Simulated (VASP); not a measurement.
# Sn2GeN2 (Immm) in VASP: single point with PBE

Aim: the single point of Sn2GeN2 with PBE.

Program: VASP 6.6.1. These are calculated values, not measurements. Logs are shortened: lines on timing, memory, paths and dates and some standing lists are left out, and cuts for length are marked.

### 1 The cell of the first run

The structure is orthorhombic, space group Immm (No. 71). Conventional cell: a = 4.079 Å, b = 6.626 Å, c = 6.762 Å, α = 90.00°, β = 90.00°, γ = 90.00°. Sn (site symmetry mm2) has 6 N at 2.29 to 3.22 Å and 2 Ge at 2.75 Å and 1 Sn at 3.07 Å within 3.3 Å. Within 3.2 Å of Ge (site symmetry mmm) lie 4 N at 2.45 Å and 4 Sn at 2.75 Å. Within 3.0 Å of N (site symmetry m2m) lie 2 Sn at 2.29 Å and 2 Ge at 2.45 Å and 1 N at 2.71 Å.

The cell was generated, and may not be a known phase.

### 2 Single point, PBE

File INCAR:

```
PREC = Accurate
ENCUT = 600
EDIFF = 1E-6
ISMEAR = 0
SIGMA = 0.15
LREAL = F
LASPH = T
NELM = 120
ALGO = Normal
ISIF = 2
LWAVE = F
LCHARG = F
GGA = PE
NBANDS = 34
GGA_COMPAT = F
```

File KPOINTS:

```
Automatic mesh
0
Gamma
  4 4 4
```

File POSCAR:

```
Sn2GeN2
1.0
   -2.0395594473      3.3811511489      3.3128752773
    2.0395594473     -3.3811511489      3.3128752773
    2.0395594473      3.3811511489     -3.3128752773
Sn Ge N
2 1 2
Direct
    0.2729014241      0.5000000000      0.7729014241
    0.7270985759      0.5000000000      0.2270985759
    0.0000000000      0.0000000000      0.0000000000
    0.2042135407      0.7042135407      0.5000000000
    0.7957864593      0.2957864593      0.5000000000
```

Potentials or basis: VASP PAW PBE potentials, release 64 (Sn_d, Ge_d, N).

Run with:

```sh
cat potpaw_PBE.64/Sn_d/POTCAR potpaw_PBE.64/Ge_d/POTCAR potpaw_PBE.64/N/POTCAR > POTCAR
mpirun -np 1 vasp_std > vasp.out
```

OUTCAR:

```text
PREC = Accurate
   ENCUT = 600
   EDIFF = 1E-6
   ISMEAR = 0
   LREAL = F
   LASPH = T
   NELM = 120
   ISIF = 2
   GGA = PE

 ion  position               nearest neighbor table
   1  0.273  0.500  0.773-   5 2.29   4 2.29   3 2.75   3 2.75   2 3.07   2 3.69
   2  0.727  0.500  0.227-   4 2.29   5 2.29   3 2.75   3 2.75   1 3.07   1 3.69
   3  0.000  0.000  0.000-   1 2.75   2 2.75   1 2.75   2 2.75
   4  0.204  0.704  0.500-   2 2.29   1 2.29
   5  0.796  0.296  0.500-   1 2.29   2 2.29

  LATTYP: Found a body centered orthorhombic cell.
 ALAT       =     4.0791188946
 B/A-ratio  =     1.6243092506
 C/A-ratio  =     1.6577850444

  Lattice vectors:

 A1 = (   2.0395594473,  -3.3811511489,  -3.3128752773)
 A2 = (  -2.0395594473,  -3.3811511489,   3.3128752773)
 A3 = (  -2.0395594473,   3.3811511489,  -3.3128752773)

Analysis of symmetry for initial positions (statically):
=====================================================================
 Subroutine PRICEL returns:
 Original cell was already a primitive cell.

 Routine SETGRP: Setting up the symmetry group for a
 body centered orthorhombic supercell.

 Subroutine GETGRP returns: Found  8 space group operations
 (whereof  8 operations were pure point group operations)
 out of a pool of  8 trial point group operations.

The static configuration has the point symmetry D_2h.

Analysis of symmetry for dynamics (positions and initial velocities):
=====================================================================
 Subroutine PRICEL returns:
 Original cell was already a primitive cell.

 Routine SETGRP: Setting up the symmetry group for a
 body centered orthorhombic supercell.

 Subroutine GETGRP returns: Found  8 space group operations
 (whereof  8 operations were pure point group operations)
 out of a pool of  8 trial point group operations.

The dynamic configuration has the point symmetry D_2h.

 Subroutine INISYM returns: Found  8 space group operations
 (whereof  8 operations are pure point group operations),
 and found     1 'primitive' translations

----------------------------------------------------------------------------------------

                                     Primitive cell

  volume of cell :      91.3831

  direct lattice vectors                    reciprocal lattice vectors
[... 86 lines left out ...]
   EDIFF  = 0.1E-05   stopping-criterion for ELM
   LREAL  =      F    real-space projection
   EDIFFG = 0.1E-04   stopping-criterion for IOM
   NSW    =      0    number of steps for IOM
   IBRION =     -1    ionic relax: 0-MD 1-quasi-New 2-CG
   NFREE  =      0    steps in history (QN), initial steepest desc. (CG)
   ISIF   =      2    stress and relaxation
   ISYM   =      2    0-nonsym 1-usesym 2-fastsym
   POTIM  = 0.5000    time-step for ionic-motion
   TEBEG  =    0.0;   TEEND  =   0.0 temperature during run
   PSTRESS=    0.0 pullay stress
   NELECT =      52.0000    total number of electrons
   NUPDOWN=      -1.0000    fix difference up-down
   EMIN   =  10.00;   EMAX   =-10.00  energy-range for DOS
   EFERMI =   0.00;   METHOD = LEGACY
   ISMEAR =     0;   SIGMA  =   0.15  broadening in eV -4-tet -1-fermi 0-gaus
   EFERMI_NEDOS =   21; number of points for ismear=-14 and -15
   IALGO  =     38    algorithm
   IMIX   =      4    mixing-type and parameters
     AMIX     =   0.40;   BMIX     =  1.00
     AMIX_MAG =   1.60;   BMIX_MAG =  1.00
  volume/ion in A,a.u.               =      18.28       123.34
  Fermi-wavevector in a.u.,A,eV,Ry     =   1.356607  2.563615 25.039911  1.840382
  Thomas-Fermi vector in A             =   2.483595
   LORBIT       =      0    0 simple, 1 ext, 2 COOP (PROOUT), +10 PAW based schemes
   GGA     = PE    functional components
   LHFCALC =     F    Hartree Fock is set to
   AEXX    =    0.0000 exact exchange contribution
   IVDW    =     0    specifies the selected vdW correction
   LEPSILON=     F    determine dielectric tensor
   LRPA    =     F    only Hartree local field effects (RPA)
 non-spin polarized calculation
 Gauss-broadening in eV      SIGMA  =   0.15
  energy-cutoff  :      600.00
  volume of cell :       91.38
 maximum number of plane-waves:      3070
 NGX is ok and might be reduce to    42

 number of electron      52.0000004 magnetization

 Free energy of the ion-electron system (eV)
  ---------------------------------------------------
  ext. energy  EPLUGINS =         0.00000000
  ---------------------------------------------------
  free energy    TOTEN  =       -23.49852990 eV

  energy without entropy =      -23.46304075  energy(sigma->0) =      -23.48078533

 E-fermi :   6.1788     XC(G=0): -10.5200

 val. band max:        6.1672868943   @ k =   0.5000   0.2500   0.0000
 cond. band min:       6.1874830619   @ k =  -0.2500  -0.2500   0.2500
 fundamental gap:      0.0201961676
 Fermi energy:         6.1787913790

 k-point     1 :       0.0000    0.0000    0.0000
  band No.  band energies     occupation
      1     -18.2254      2.00000
      2     -18.2032      2.00000
      3     -18.1984      2.00000
      4     -18.1580      2.00000
      5     -18.1454      2.00000
      6     -15.0442      2.00000
[... 655 lines left out ...]
     33      11.5945      0.00000
     34      12.4570      0.00000

------------------------ aborting loop because EDIFF is reached ----------------------------------------

  FORCE on cell =-STRESS in cart. coord.  units (eV):
  Direction    XX          YY          ZZ          XY          YZ          ZX
  --------------------------------------------------------------------------------------
  -------------------------------------------------------------------------------------
  Total       -0.0259241      0.0093132     -0.1224509      0.0000000      0.0000000      0.0000000
  in kB       -0.4545143      0.1632846     -2.1468742      0.0000000      0.0000000      0.0000000
  external PRESSURE =      -0.8127013 kB  Pullay stress =       0.0000000 kB

 VOLUME and BASIS-vectors are now :
 -----------------------------------------------------------------------------
  energy-cutoff  :      600.00
  volume of cell :       91.38
      direct lattice vectors                 reciprocal lattice vectors
    -2.039559447  3.381151149  3.312875277     0.000000000  0.147878630  0.150926298
     2.039559447 -3.381151149  3.312875277     0.245150981  0.000000000  0.150926298
     2.039559447  3.381151149 -3.312875277     0.245150981  0.147878630  0.000000000

 POSITION                                       TOTAL-FORCE (eV/Angst)
 -----------------------------------------------------------------------------------
      2.03956      1.84544      0.00000         0.000000     -0.016251     -0.000000
     -0.00000      1.53571      3.31288        -0.000000      0.016251      0.000000
      0.00000      0.00000      0.00000         0.000000      0.000000      0.000000
      2.03956      0.00000      1.35307         0.000000     -0.000000      0.010435
      0.00000      3.38115      1.95981        -0.000000     -0.000000     -0.010435
 -----------------------------------------------------------------------------------
    total drift:                                0.000000      0.000000      0.000000

  FREE ENERGIE OF THE ION-ELECTRON SYSTEM (eV)
  ---------------------------------------------------
  free  energy   TOTEN  =       -23.4985299048 eV

  energy  without entropy=      -23.4630407537  energy(sigma->0) =      -23.48078533
```

stdout:

```text
POSCAR found type information on POSCAR SnGeN
 POSCAR found :  3 types and       5 ions
 scaLAPACK will be used
 LDA part: xc-table for (Slater+PW92), standard interpolation
 POSCAR, INCAR and KPOINTS ok, starting setup
 FFT: planning ... GRIDC
 FFT: planning ... GRID_SOFT
 FFT: planning ... GRID
 WAVECAR not read
 entering main loop
```

Run time: 100 s. Hardware: 1 thread of Intel Xeon (Emerald Rapids), shared host; peak memory 0.29 GiB.

Results:

```yaml
Free_energy: -23.4985 eV
Pressure: -0.1 GPa
Largest_force: 0.016 eV/Å
Band_gap_on_the_k_mesh: zero (bands 26 and 27 overlap by 0.62 eV)
```

Forces in eV/Å, atoms in the order of the input:
```
Sn   0.000 -0.016  0.000
Sn   0.000  0.016  0.000
Ge   0.000  0.000  0.000
N    0.000  0.000  0.010
N    0.000  0.000 -0.010
```

Caveat: the k points lie up to 0.45 Å⁻¹ apart, too coarse for converged energies and pressures of a metal; spin-orbit coupling is left out, which moves the levels of the heavy elements.

The gap in the log of VASP goes by the Fermi energy; the results here count the filled bands.